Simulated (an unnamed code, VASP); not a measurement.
# One calculation of ZrO2, two programs

```
Zr O
1.0
     0.00000    2.65158    2.60942
     2.65158    0.00000    2.60942
     2.65158    2.65158    0.00000
Zr O
1 2
Direct
  0.00000 0.00000 0.00000
  0.25000 0.25000 0.25000
  0.75000 0.75000 0.75000
```

Alike in both runs: task single point; functional PBE; k mesh 8 × 8 × 8; occupations gaussian, width 0.05 eV; no spin polarisation.

|  | VASP | unnamed code |
| --- | --- | --- |
| version | VASP 6.6.1 | unnamed code |
| potentials or method | VASP PAW PBE potentials, release 64 (Zr_sv, O), cutoff 600 eV | scalar-relativistic, plane waves, PAW |
| valence electrons in the cell | 24 | 24 |

|  | VASP | unnamed code | unnamed code less VASP |
| --- | --- | --- | --- |
| gap on the k mesh at the Fermi level (eV) | 2.88 | 2.89 | +0.005 |
| least direct gap on the mesh (eV) | 3.32 | 3.33 | +0.004 |
| pressure (GPa) | -17.8 | -17.8 | +0.01 |
| traceless stress, the component that is largest in VASP (GPa) | 4.03 | 4.03 | +0.001 |

With one functional, cell and mesh, what is left measures potentials, basis and numerics.

Time and hardware:

|  | VASP | unnamed code |
| --- | --- | --- |
| wall time | not given | 2 s |
| run on | 1 core | 1 thread |
| processor | Intel Xeon Platinum 8488C (Sapphire Rapids) | Arm Neoverse V2 |
| launch command | `mpirun -np 1 vasp_std > vasp.out` | `dft run input.yaml --threads 1 --pin off --max-ram 2048MiB --backend cpu --events-out ev --progress --plain --runs-dir out` |

Each time is that of a single run on a shared host, so it is rough. A time includes anything else that the run computed. The unnamed code was a development build. These times show the scale of the cost.
